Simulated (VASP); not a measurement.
Runs of VASP 6.6.1 on CsH. The structure is that of space group Pm-3m (No. 221), or close to it. The cells are those of the table. 

```csv
task,cell,gap on the mesh (eV),pressure (GPa)
single point,"a = 3.463 Å, 2 atoms",1.96,4.3
relaxation of cell and atoms,"relaxed to 30 GPa from a = 3.639 Å, 2 atoms",0.60,30.0
single point,"a = 3.639 Å, 2 atoms",2.35,(a)
relaxation of cell and atoms,"relaxed from a = 3.639 Å, 2 atoms",(b),0.0
```

Alike in all rows: level LDA; potentials or basis VASP PAW LDA potentials, release 64 (Cs_sv, H); no spin polarisation; k mesh 8 × 8 × 8; cutoff (eV) 500; smearing gaussian 0.01 eV.

Task: Fill in the values left out.

Result: (a) 0.1; (b) 2.36.

Caveats: spin-orbit coupling is left out, which moves the levels of the heavy elements; the cell stands under pressure (at least some runs); the cell is relaxed towards a set pressure, so the run minimises the enthalpy, not the energy (at least some runs).

A k mesh can miss the band edges, and the runs leave out spin-orbit coupling on Cs.

Wall-clock times with 2 atoms in the input: LDA single point (2 runs), 11 to 12 s each; LDA cell relaxation (2 runs), 16 to 22 s each. They ran on one MPI rank of Intel Xeon (Emerald Rapids) or Intel Xeon 8481C. Launch command: `mpirun -np 1 vasp_std > vasp.out`. This isn't a like-for-like benchmark. The hosts were shared with other jobs.
